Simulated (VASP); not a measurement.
# La2S (P4_2/mnm) in VASP: relaxation of cell and atoms with PBE

Aim: the relaxation of cell and atoms of La2S with PBE.

Everything below comes from runs of VASP 6.6.1. Logs are shortened: lines on timing, memory, paths and dates and some standing lists are left out, and cuts for length are marked.

## 1. The cell of the first run

Symmetry: P4_2/mnm, No. 136, tetragonal system. Conventional cell: a = 6.838 Å, b = 6.838 Å, c = 4.189 Å, α = 90.00°, β = 90.00°, γ = 90.00°. Within 3.7 Å of La (site symmetry m2m) lie 3 S at 2.84 to 2.89 Å. Within 3.7 Å of S (site symmetry mmm) lie 6 La at 2.84 to 2.89 Å.

The cell was generated, and may not be a known phase.

## 2. Relaxation of cell and atoms, PBE

INCAR

```
ALGO     = Normal         # electronic algorithm
EDIFF    = 1E-7           # SCF threshold, eV
EDIFFG   = -0.01          # ionic threshold
ENCUT    = 500            # plane-wave cutoff, eV
GGA      = PE             # functional
GGA_COMPAT= False        
IBRION   = 2              # ionic algorithm
ISIF     = 3              # what is computed and relaxed
ISMEAR   = 0              # smearing method
LASPH    = True           # aspherical terms in the spheres
LCHARG   = False          # write CHGCAR
LMAXMIX  = 6              # l up to which the mixer works
LREAL    = False          # projectors in reciprocal space
LWAVE    = False          # write WAVECAR
NELM     = 200            # most SCF steps
NELMIN   = 4            
NSW      = 100            # ionic steps
PREC     = Accurate       # precision mode
SIGMA    = 0.1            # smearing width, eV
```

KPOINTS

```
k-points
0
Gamma
  6 6 10
```

POSCAR

```
La2S
1.0
    6.8376420947      0.0000000000      0.0000000000
    0.0000000000      6.8376420947      0.0000000000
    0.0000000000      0.0000000000      4.1891103979
La S
4 2
Direct
    0.2933730927      0.2933730927      0.0000000000
    0.2066269073      0.7933730927      0.5000000000
    0.7933730927      0.2066269073      0.5000000000
    0.7066269073      0.7066269073      0.0000000000
    0.0000000000      0.0000000000      0.0000000000
    0.5000000000      0.5000000000      0.5000000000
```

Potentials or basis: VASP PAW PBE potentials, release 64 (La, S).

Started as:

```
> cat potpaw_PBE.64/La/POTCAR potpaw_PBE.64/S/POTCAR > POTCAR
> mpirun -np 1 vasp_std > vasp.out
```

OUTCAR:

```text
EDIFF = 1E-7
   EDIFFG = -0.01
   ENCUT = 500
   GGA = PE
   IBRION = 2
   ISIF = 3
   ISMEAR = 0
   LASPH = True
   LREAL = False
   NELM = 200
   NELMIN = 4
   NSW = 100
   PREC = Accurate

 ion  position               nearest neighbor table
   1  0.293  0.293  0.000-   5 2.84   6 2.89   6 2.89
   2  0.207  0.793  0.500-   6 2.84   5 2.89   5 2.89
   3  0.793  0.207  0.500-   6 2.84   5 2.89   5 2.89
   4  0.707  0.707  0.000-   5 2.84   6 2.89   6 2.89
   5  0.000  0.000  0.000-   1 2.84   4 2.84   3 2.89   2 2.89   2 2.89   3 2.89
   6  0.500  0.500  0.500-   2 2.84   3 2.84   1 2.89   4 2.89   1 2.89   4 2.89

  LATTYP: Found a simple tetragonal cell.
 ALAT       =     6.8376420947
 C/A-ratio  =     0.6126542366

  Lattice vectors:

 A1 = (   6.8376420947,   0.0000000000,   0.0000000000)
 A2 = (   0.0000000000,   6.8376420947,   0.0000000000)
 A3 = (   0.0000000000,   0.0000000000,   4.1891103979)

Analysis of symmetry for initial positions (statically):
=====================================================================
 Subroutine PRICEL returns:
 Original cell was already a primitive cell.

 Routine SETGRP: Setting up the symmetry group for a
 simple tetragonal supercell.

 Subroutine GETGRP returns: Found 16 space group operations
 (whereof  8 operations were pure point group operations)
 out of a pool of 16 trial point group operations.

The static configuration has the point symmetry D_2h.
 The point group associated with its full space group is D_4h.

Analysis of symmetry for dynamics (positions and initial velocities):
=====================================================================
 Subroutine PRICEL returns:
 Original cell was already a primitive cell.

 Routine SETGRP: Setting up the symmetry group for a
 simple tetragonal supercell.

 Subroutine GETGRP returns: Found 16 space group operations
 (whereof  8 operations were pure point group operations)
 out of a pool of 16 trial point group operations.

The dynamic configuration has the point symmetry D_2h.
 The point group associated with its full space group is D_4h.

 Subroutine INISYM returns: Found 16 space group operations
 (whereof  8 operations are pure point group operations),
 and found     1 'primitive' translations

----------------------------------------------------------------------------------------

                                     Primitive cell

  volume of cell :     195.8549

  direct lattice vectors                    reciprocal lattice vectors
     6.837642095  0.000000000  0.000000000     0.146249246  0.000000000  0.000000000
     0.000000000  6.837642095  0.000000000     0.000000000  0.146249246  0.000000000
     0.000000000  0.000000000  4.189110398     0.000000000  0.000000000  0.238714167

  length of vectors
     6.837642095  6.837642095  4.189110398     0.146249246  0.146249246  0.238714167

  position of ions in fractional coordinates (direct lattice)
     0.293373093  0.293373093  0.000000000
     0.206626907  0.793373093  0.500000000
     0.793373093  0.206626907  0.500000000
     0.706626907  0.706626907  0.000000000
     0.000000000  0.000000000  0.000000000
     0.500000000  0.500000000  0.500000000

  ion indices of the primitive-cell ions
   primitive index   ion index
                 1           1
                 2           2
                 3           3
                 4           4
                 5           5
                 6           6

----------------------------------------------------------------------------------------

 KPOINTS: k-points

Automatic generation of k-mesh.
 Grid dimensions read from file:
 generate k-points for:    6    6   10

 Generating k-lattice:

  Cartesian coordinates                     Fractional coordinates (reciprocal lattice)
     0.024374874  0.000000000  0.000000000     0.166666667  0.000000000  0.000000000
     0.000000000  0.024374874  0.000000000     0.000000000  0.166666667  0.000000000
     0.000000000  0.000000000  0.023871417     0.000000000  0.000000000  0.100000000

  Length of vectors
     0.024374874  0.024374874  0.023871417

  Shift w.r.t. Gamma in fractional coordinates (k-lattice)
     0.000000000  0.000000000  0.000000000

 Subroutine IBZKPT returns following result:
 ===========================================

 Found     60 irreducible k-points:

 Following reciprocal coordinates:
            Coordinates               Weight
  0.000000  0.000000  0.000000      1.000000
  0.166667  0.000000  0.000000      4.000000
  0.333333  0.000000  0.000000      4.000000
  0.500000  0.000000  0.000000      2.000000
  0.166667  0.166667  0.000000      4.000000
  0.333333  0.166667  0.000000      8.000000
[... 16 lines left out ...]
  0.333333  0.000000  0.200000      8.000000
  0.500000  0.000000  0.200000      4.000000
 [... further k-points ...]
   k-points           NKPTS =     60   k-points in BZ     NKDIM =     60   number of bands    NBANDS=     33
   number of dos      NEDOS =    301   number of ions     NIONS =      6
   total plane-waves  NPLWV =  80000
   dimension x,y,z NGX =    50 NGY =   50 NGZ =   32
   dimension x,y,z NGXF=   100 NGYF=  100 NGZF=   64
   ions per type =               4   2
   NGX,Y,Z   is equivalent  to a cutoff of  12.16, 12.16, 12.70 a.u.
   NGXF,Y,Z  is equivalent  to a cutoff of  24.31, 24.31, 25.40 a.u.
 SYSTEM =  unknown system
   PREC   = accura    normal or accurate (medium, high low for compatibility)
   ISTART =      0    job   : 0-new  1-cont  2-samecut
   ICHARG =      2    charge: 1-file 2-atom 10-const
   ISPIN  =      1    spin polarized calculation?
   LNONCOLLINEAR =      F non collinear calculations
   LSORBIT =      F    spin-orbit coupling
   LASPH  =      T    aspherical Exc in radial PAW
   ENCUT  =  500.0 eV  36.75 Ry    6.06 a.u.  12.47 12.47  7.64*2*pi/ulx,y,z
   NELM   =    200;   NELMIN=  4; NELMDL= -5     # of ELM steps
   EDIFF  = 0.1E-06   stopping-criterion for ELM
   LREAL  =      F    real-space projection
   EDIFFG = -.1E-01   stopping-criterion for IOM
   NSW    =    100    number of steps for IOM
   IBRION =      2    ionic relax: 0-MD 1-quasi-New 2-CG
   NFREE  =      1    steps in history (QN), initial steepest desc. (CG)
   ISIF   =      3    stress and relaxation
   ISYM   =      2    0-nonsym 1-usesym 2-fastsym
   POTIM  = 0.5000    time-step for ionic-motion
   TEBEG  =    0.0;   TEEND  =   0.0 temperature during run
   PSTRESS=    0.0 pullay stress
   NELECT =      56.0000    total number of electrons
   NUPDOWN=      -1.0000    fix difference up-down
   EMIN   =  10.00;   EMAX   =-10.00  energy-range for DOS
   EFERMI =   0.00;   METHOD = LEGACY
   ISMEAR =     0;   SIGMA  =   0.10  broadening in eV -4-tet -1-fermi 0-gaus
   EFERMI_NEDOS =   21; number of points for ismear=-14 and -15
   IALGO  =     38    algorithm
   IMIX   =      4    mixing-type and parameters
     AMIX     =   0.40;   BMIX     =  1.00
     AMIX_MAG =   1.60;   BMIX_MAG =  1.00
  volume/ion in A,a.u.               =      32.64       220.28
  Fermi-wavevector in a.u.,A,eV,Ry     =   1.078515  2.038097 15.826209  1.163194
  Thomas-Fermi vector in A             =   2.214455
   LORBIT       =      0    0 simple, 1 ext, 2 COOP (PROOUT), +10 PAW based schemes
   GGA     = PE    functional components
   LHFCALC =     F    Hartree Fock is set to
   AEXX    =    0.0000 exact exchange contribution
   IVDW    =     0    specifies the selected vdW correction
   LEPSILON=     F    determine dielectric tensor
   LRPA    =     F    only Hartree local field effects (RPA)
 conjugate gradient relaxation of ions
 non-spin polarized calculation
 Gauss-broadening in eV      SIGMA  =   0.10
  energy-cutoff  :      500.00
  volume of cell :      195.85
 maximum number of plane-waves:      5032
 NGX is ok and might be reduce to    50

--------------------------------------- Ionic step        1  -------------------------------------------

 number of electron      55.9999996 magnetization

 Free energy of the ion-electron system (eV)
  ---------------------------------------------------
  ext. energy  EPLUGINS =         0.00000000
  ---------------------------------------------------
  free energy    TOTEN  =       -35.56770972 eV

  energy without entropy =      -35.54111774  energy(sigma->0) =      -35.55441373

------------------------ aborting loop because EDIFF is reached ----------------------------------------

  FORCE on cell =-STRESS in cart. coord.  units (eV):
  Direction    XX          YY          ZZ          XY          YZ          ZX
  --------------------------------------------------------------------------------------
  -------------------------------------------------------------------------------------
  Total        0.4755432      0.4755432     -0.5722174      0.0000000      0.0000000      0.0000000
  in kB        3.8901468      3.8901468     -4.6809836      0.0000000      0.0000000      0.0000000
  external PRESSURE =       1.0331034 kB  Pullay stress =       0.0000000 kB
[... 265 lines left out ...]
  energy  without entropy=      -35.5491458604  energy(sigma->0) =      -35.56225575

--------------------------------------- Ionic step        8  -------------------------------------------

 number of electron      56.0000003 magnetization

 Free energy of the ion-electron system (eV)
  ---------------------------------------------------
  ext. energy  EPLUGINS =         0.00000000
  ---------------------------------------------------
  free energy    TOTEN  =       -35.57542659 eV

  energy without entropy =      -35.54921701  energy(sigma->0) =      -35.56232180

 E-fermi :   7.1421     XC(G=0):  -9.3330

 val. band max:        7.1417926670   @ k =   0.1667   0.0000   0.3000
 cond. band min:       7.1501944047   @ k =   0.3333   0.0000   0.5000
 fundamental gap:      0.0084017377
 Fermi energy:         7.1420674694

 k-point     1 :       0.0000    0.0000    0.0000
  band No.  band energies     occupation
      1     -25.8849      2.00000
      2     -25.8101      2.00000
      3     -25.8101      2.00000
      4     -25.7732      2.00000
      5     -10.7351      2.00000
      6      -9.7979      2.00000
[... 853 lines left out ...]
     32       7.9307      0.00000
     33       8.4897      0.00000

 [... further k-points ...]
[... 5 lines left out ...]
  --------------------------------------------------------------------------------------
  -------------------------------------------------------------------------------------
  Total       -0.0029327     -0.0029327      0.0070309      0.0000000      0.0000000      0.0000000
  in kB       -0.0239783     -0.0239783      0.0574853      0.0000000      0.0000000      0.0000000
  external PRESSURE =       0.0031762 kB  Pullay stress =       0.0000000 kB
[... 21 lines left out ...]
  FREE ENERGIE OF THE ION-ELECTRON SYSTEM (eV)
  ---------------------------------------------------
  free  energy   TOTEN  =       -35.5754265893 eV

  energy  without entropy=      -35.5492170107  energy(sigma->0) =      -35.56232180

 reached required accuracy - stopping structural energy minimisation
```

Wall time 21 min (1 thread of Intel Xeon 6975P-C (Granite Rapids), shared host); peak memory 0.49 GiB.

Results:

* Free energy: -35.5754 eV
* Relaxed volume: 32.66 Å³/atom
* Relaxed cell: a = 6.886 Å, b = 6.886 Å, c = 4.133 Å, α = 90.00°, β = 90.00°, γ = 90.00°
* Space group after relaxing (to 0.1 Å): P4_2/mnm (No. 136)
* Energy gained by relaxing: 1.3 meV/atom
* Ionic steps: 8
* Pressure after relaxing: 0.0 GPa
* Band gap on the k mesh: zero (bands 28 and 29 overlap by 0.64 eV)

Step by step:
| step | energy change (eV) | largest force (eV/Å) | pressure (GPa) | volume (Å³) |
| --- | --- | --- | --- | --- |
| 1 | 0.0000 | 0.0243 | 0.10 | 195.85 |
| 2 | -0.0046 | 0.0412 | -0.08 | 196.45 |
| 3 | -0.0058 | 0.0537 | -0.22 | 196.92 |
| 4 | -0.0070 | 0.0497 | 0.10 | 195.69 |
| 5 | -0.0070 | 0.0506 | 0.06 | 195.83 |
| 6 | -0.0075 | 0.0251 | 0.03 | 195.90 |
| 7 | -0.0077 | 0.0128 | -0.01 | 195.99 |
| 8 | -0.0077 | 0.0002 | 0.00 | 195.96 |

Final structure:
```xyz
6
Lattice="6.8856 0.0000 0.0000 0.0000 6.8856 0.0000 0.0000 0.0000 4.1332" Properties=species:S:1:pos:R:3 pbc="T T T"
La    2.0111    2.0111    0.0000
La    1.4317    5.4539    2.0666
La    5.4539    1.4317    2.0666
La    4.8745    4.8745    0.0000
S     0.0000    0.0000    0.0000
S     3.4428    3.4428    2.0666
```

Levels at points of the mesh, in eV from the Fermi level:
```csv
k point,band 24,band 25,band 26,band 27,band 28,band 29,band 30,band 31,band 32,band 33
"(0.00, 0.00, 0.00)",-3.59,-2.11,-1.03,0.41,0.44,0.44,0.49,0.81,1.09,1.09
"(0.50, 0.00, 0.00)",-4.10,-0.98,-0.98,-0.40,-0.40,0.66,0.66,1.26,1.26,1.26
"(0.50, 0.50, 0.00)",-4.07,-0.60,-0.60,-0.49,-0.49,0.50,0.50,0.83,0.83,0.96
"(0.00, 0.00, 0.50)",-4.06,-0.32,-0.32,-0.28,-0.28,-0.20,-0.20,1.12,1.12,1.38
"(0.50, 0.00, 0.50)",-3.33,-0.82,-0.82,-0.12,-0.12,0.01,0.01,1.09,1.09,1.25
"(0.50, 0.50, 0.50)",-4.18,-0.71,-0.71,-0.31,-0.31,0.05,0.05,1.05,1.05,1.34
```

Caveat: spin-orbit coupling is left out, which moves the levels of the heavy elements.
